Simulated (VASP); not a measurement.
Crystal: Cu.

```
CELL_PARAMETERS angstrom
1.35027 0.77958 1.74364
-1.35027 0.77958 1.74364
0.00000 -1.55915 1.74364
ATOMIC_POSITIONS crystal
Cu 0.00000 0.00000 0.00000
```

* Program: VASP 6.6.1
* Task: relaxation of cell and atoms
* Functional: PBEsol
* Potentials or basis: VASP PAW PBE potentials, release 64 (Cu)
* Cutoff: 600 eV
* k mesh: 9 × 9 × 9
* Occupations: gaussian, width 0.1 eV
* Spin: no spin polarisation

At the start: pressure 14.6 GPa; volume 11.01 Å³/atom.

Q: Where does the relaxation end?

A: Over 8 steps the energy falls by 237.9 meV/atom and the volume is 11.36 Å³/atom (+3.1 %); space group R-3m (No. 166, to 0.1 Å) before, Fm-3m (No. 225, to 0.1 Å).

The path:
| step | energy change (eV) | largest force (eV/Å) | pressure (GPa) | volume (Å³) |
| --- | --- | --- | --- | --- |
| 1 | 0.0000 | 0.0000 | 14.65 | 11.01 |
| 2 | -0.1225 | 0.0000 | -11.77 | 12.64 |
| 3 | -0.1252 | 0.0000 | -8.94 | 12.38 |
| 4 | -0.2251 | 0.0000 | -5.35 | 11.79 |
| 5 | -0.2360 | 0.0000 | -2.89 | 11.56 |
| 6 | -0.2362 | 0.0000 | -2.51 | 11.54 |
| 7 | -0.2373 | 0.0000 | 1.51 | 11.26 |
| 8 | -0.2379 | 0.0000 | 0.01 | 11.36 |

Final structure:
```xyz
1
Lattice="1.2622 0.7287 2.0581 -1.2622 0.7287 2.0581 0.0000 -1.4574 2.0581" Properties=species:S:1:pos:R:3 pbc="T T T"
Cu    0.0000   -1.4574    2.0581
```

Caveat: the PAW data sets were made with another functional, which shifts forces and pressure a little.

Cost: the PBEsol cell relaxation behind this took 34 s (wall time) on one MPI rank of Intel Xeon Platinum 8488C (Sapphire Rapids). Command: `mpirun -np 1 vasp_std > vasp.out`. The host was shared with other jobs, which can slow a run.
